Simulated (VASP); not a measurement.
The system is Zn5O.

```
Zn O
1.0
     2.98547    0.00000    0.00000
    -1.49274    2.58550    0.00000
     0.00000    0.00000   14.22576
Zn O
5 1
Direct
  0.00000 0.00000 0.83634
  0.66667 0.33333 0.66780
  0.00000 0.00000 0.50000
  0.66667 0.33333 0.33220
  0.00000 0.00000 0.16366
  0.66667 0.33333 0.00000
```

The cell was generated, and may not be a known phase.

```yaml
Program: VASP 6.6.1
Task: relaxation of cell and atoms
Functional: PBE
Potentials_or_basis: VASP PAW PBE potentials, release 64 (Zn, O)
Cutoff: 600 eV
k_mesh: 6 × 6 × 2
Occupations: gaussian, width 0.1 eV
Spin: collinear spin, ferromagnetic start
Starting_moments: "[0.0, 0.0, 0.0, 0.0, 0.0, 1.0] μB"
```

At the start: pressure -10.9 GPa; volume 18.30 Å³/atom.

Q: Where does the relaxation end?

A: Over 17 steps the energy falls by 722.4 meV/atom and the volume is 14.04 Å³/atom (-23.3 %); space group P-6m2 (No. 187, to 0.1 Å) before and after; moment 0.00 μB per cell.

The path:
```tsv
step	energy change (eV)	largest force (eV/Å)	pressure (GPa)	volume (Å³)
1	0.0000	1.2407	-10.91	109.81
2	-1.4161	1.7398	-7.32	91.15
3	-1.9966	2.2631	7.93	75.23
4	-2.7725	2.3620	18.54	70.09
5	-2.8137	1.4142	27.95	67.46
6	-3.3069	1.3562	24.67	69.51
7	-3.4275	1.3428	22.94	71.22
8	-4.0183	0.8287	11.38	76.03
9	-4.2799	0.4462	2.12	81.64
10	-4.2921	0.3736	0.37	83.06
11	-4.2924	0.3806	0.04	83.34
12	-4.3016	0.3319	-0.02	83.47
13	-4.3211	0.2498	-0.10	83.86
14	-4.3233	0.2985	-0.01	84.64
15	-4.3284	0.1662	-0.09	84.28
16	-4.3320	0.1090	-0.18	84.27
17	-4.3344	0.0287	-0.28	84.25
```

Final structure:
```
Zn O
1.0
     2.98034    0.00000    0.00000
    -1.49017    2.58105    0.00000
     0.00000    0.00000   10.95259
Zn O
5 1
Direct
  0.00000 0.00000 0.87547
  0.66667 0.33333 0.68451
  0.00000 0.00000 0.50000
  0.66667 0.33333 0.31549
  0.00000 0.00000 0.12453
  0.66667 0.33333 0.00000
```

Caveat: the k points lie up to 0.41 Å⁻¹ apart in the final cell, too coarse for converged energies and pressures of a metal; the volume moved by over 15 % at a fixed basis, so the end points are rough.

Cost: the PBE cell relaxation behind this (6 atoms in its input) needed 14 min of wall time on one MPI rank of Intel Xeon 6975P-C (Granite Rapids). The command was `mpirun -np 1 vasp_std > vasp.out`. The host was shared, so the time is rough.
